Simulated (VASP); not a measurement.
# Bi2W (fluorite type): single point with PBE

Bi2W (fluorite type):

```
CELL_PARAMETERS angstrom
0.00000 3.44447 3.44447
3.44447 0.00000 3.44447
3.44447 3.44447 0.00000
ATOMIC_POSITIONS crystal
W 0.00000 0.00000 0.00000
Bi 0.25000 0.25000 0.25000
Bi 0.75000 0.75000 0.75000
```

* Program: VASP 6.6.1
* Task: single point
* Functional: PBE
* Potentials or basis: VASP PAW PBE potentials, release 64 (W_sv, Bi_d)
* Cutoff: 520 eV
* k mesh: 10 × 10 × 10
* Occupations: fermi-dirac, width 0.08 eV
* Spin: no spin polarisation

| Quantity | Value |
| --- | --- |
| Pressure | 0.0 GPa |
| Band gap on the k mesh | zero (bands 22 and 23 overlap by 1.96 eV) |

Levels at points of the mesh, in eV from the Fermi level:
| k point | band 20 | band 21 | band 22 | band 23 | band 24 | band 25 |
| --- | --- | --- | --- | --- | --- | --- |
| (0.00, 0.00, 0.00) | -0.29 | -0.29 | 1.81 | 1.81 | 1.81 | 3.48 |
| (0.50, 0.00, 0.00) | -1.04 | -1.02 | -1.02 | -0.15 | -0.15 | 1.56 |
| (0.50, 0.50, 0.00) | -0.94 | -0.94 | -0.79 | -0.04 | 1.52 | 3.99 |

Run time: 52 s on 1 thread of Intel Xeon 8481C, on a shared host, peak memory 0.27 GiB.

Caveat: spin-orbit coupling is left out, which moves the levels of the heavy elements.
